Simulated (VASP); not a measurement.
**Fe: single point with PBE**

Fe:

```
CELL_PARAMETERS angstrom
0.00000 1.75523 1.75523
1.75523 0.00000 1.75523
1.75523 1.75523 0.00000
ATOMIC_POSITIONS crystal
Fe 0.00000 0.00000 0.00000
```

This isn't the form of Fe at room conditions, which is bcc.

| Property | Result |
| --- | --- |
| Program | VASP 6.6.1 |
| Task | single point |
| Functional | PBE |
| Potentials or basis | VASP PAW PBE potentials, release 64 (Fe) |
| Cutoff | 600 eV |
| k mesh | 16 × 16 × 16 |
| Occupations | fermi-dirac, width 0.0577 eV |
| Spin | no spin polarisation |
| Dipole correction | no |
| Further INCAR settings | ALGO = Normal; EDIFF = 1e-06; NBANDS = 10 |

```json
{
 "Pressure": "-13.8 GPa",
 "Band gap on the k mesh": "zero (bands 4 and 5 overlap by 1.92 eV)"
}
```

Levels at points of the mesh, in eV from the Fermi level:
| k point | band 1 | band 2 | band 3 | band 4 | band 5 | band 6 | band 7 | band 8 | band 9 |
| --- | --- | --- | --- | --- | --- | --- | --- | --- | --- |
| (0.00, 0.00, 0.00) | -8.53 | -1.51 | -1.51 | -1.51 | -0.08 | -0.08 | 22.85 | 27.96 | 27.96 |
| (0.50, 0.00, 0.00) | -4.55 | -1.60 | -1.60 | 0.19 | 0.90 | 0.90 | 7.79 | 21.45 | 25.99 |
| (0.50, 0.50, 0.00) | -4.59 | -3.88 | 0.87 | 1.15 | 1.15 | 3.11 | 11.13 | 15.65 | 15.65 |

It took 25 s on 1 thread of Intel Xeon 8259CL, with other jobs on the host, peak memory 0.14 GiB.

Caveat: the cell stands under tension; the run has no spin polarisation. Spin polarisation is off, so any magnetic state and its effect on volume and gap are missing.
